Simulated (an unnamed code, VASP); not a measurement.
Two plane-wave programs on Al2O3

The input INCAR:

```
PREC = Accurate
ENCUT = 600
EDIFF = 1E-7
ISMEAR = 0
SIGMA = 0.02
LREAL = False
LASPH = True
NELM = 100
ALGO = Normal
ISIF = 3
LWAVE = False
LCHARG = False
GGA = PS
IBRION = 2
NSW = 100
EDIFFG = -0.005
```

File KPOINTS:

```
regular mesh
0
Gamma
  12 12 12
```

Contents of POSCAR:

```
Al2O3
1.0
    1.5008432480      0.8665122532      5.7667137800
   -1.5008432480      0.8665122532      5.7667137800
    0.0000000000     -1.7330245065      5.7667137800
Al O
2 3
Direct
    0.8070612800      0.8070612800      0.8070612800
    0.3067396100      0.3067396100      0.3067396100
    0.9718274100      0.9718274100      0.9718274100
    0.4178758700      0.4178758700      0.4178758700
    0.1934948100      0.1934948100      0.1934948100
```

Input for the unnamed code:

```yaml
crystal:
  lattice:
    - [1.500843248, 0.8665122532, 5.76671378]
    - [-1.500843248, 0.8665122532, 5.76671378]
    - [0.0, -1.7330245065, 5.76671378]
  atoms:
    - { symbol: Al, position: [0.80706128, 0.80706128, 0.80706128] }
    - { symbol: Al, position: [0.30673961, 0.30673961, 0.30673961] }
    - { symbol: O, position: [0.97182741, 0.97182741, 0.97182741] }
    - { symbol: O, position: [0.41787587, 0.41787587, 0.41787587] }
    - { symbol: O, position: [0.19349481, 0.19349481, 0.19349481] }
basis:
  ecutwfc: 420
kpoints:
  mp_grid: { grid: [12, 12, 12] }
hamiltonian:
  xc: pbesol
scf:
  occupations: { method: gaussian, width: 0.02 }
output:
  forces: true
  stress: true
  eigenvalues: true
relax:
  adjacent_minimum: "off"
  f_tol: 0.005
  max_steps: 80
  cell: { stress_tol: 0.05 }
```

Alike in both runs: task relaxation of cell and atoms; functional PBEsol; k mesh 12 × 12 × 12; occupations gaussian, width 0.02 eV; no spin polarisation.

|  | VASP | unnamed code |
| --- | --- | --- |
| version | VASP 6.6.1 | unnamed code |
| potentials or method | VASP PAW PBE potentials, release 64 (Al, O), cutoff 600 eV | scalar-relativistic, plane waves, PAW |
| valence electrons in the cell | 24 | 24 |

```csv
,VASP,unnamed code,unnamed code less VASP
"gap on the k mesh at the Fermi level, each at its own relaxed structure (eV)",4.08,4.07,-0.008
relaxed volume (Å³/atom),9.09,9.10,+0.003
relaxed length of the cell vector where the two differ most (Å),6.027,6.031,+0.0040
```

VASP's potentials were made for PBE, not for PBEsol.

Run times:

- unnamed code: 102 s of wall time on 1 thread of an Arm Neoverse V1, started by `dft run input.yaml --threads 1 --pin off --max-ram 2560MiB --backend cpu --events-out ev --progress --plain --runs-dir out`.

Each run was timed once on a host shared with other jobs, which can slow it. The unnamed code's time covers its whole relaxation, of 7 steps. The unnamed code was a development build. These times show the scale of the cost.
